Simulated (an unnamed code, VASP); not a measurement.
# One calculation of Sn, two programs

```
Sn
1.0
     5.03587    0.00000    0.00000
    -2.51793    4.36119    0.00000
     0.00000    0.00000    6.07784
Sn
4
Direct
  0.00000 0.00000 0.25000
  0.00000 0.00000 0.75000
  0.33333 0.66667 0.75000
  0.66667 0.33333 0.25000
```

Alike in both runs: functional r2SCAN; k mesh 12 × 12 × 8; occupations gaussian, width 0.1 eV; no spin polarisation.

The unnamed code relaxed the structure, and its values are those at the end. VASP's run is a single point on that final structure, the one shown.

```csv
,VASP,unnamed code
version,VASP 6.6.1,unnamed code
potentials or method,"VASP PAW PBE potentials, release 64 (Sn_d)","scalar-relativistic, plane waves, PAW"
plane-wave cutoff (eV),520,500
valence electrons in the cell,56,56
```

```tsv
	VASP	unnamed code	unnamed code less VASP
gap on the k mesh at the Fermi level (eV)	none	none	-
pressure (GPa)	0.0	0.0	+0.04
```

VASP's potentials were made for PBE, not for r2SCAN. A gap of «none» marks a metal or a gap that the smearing closes.
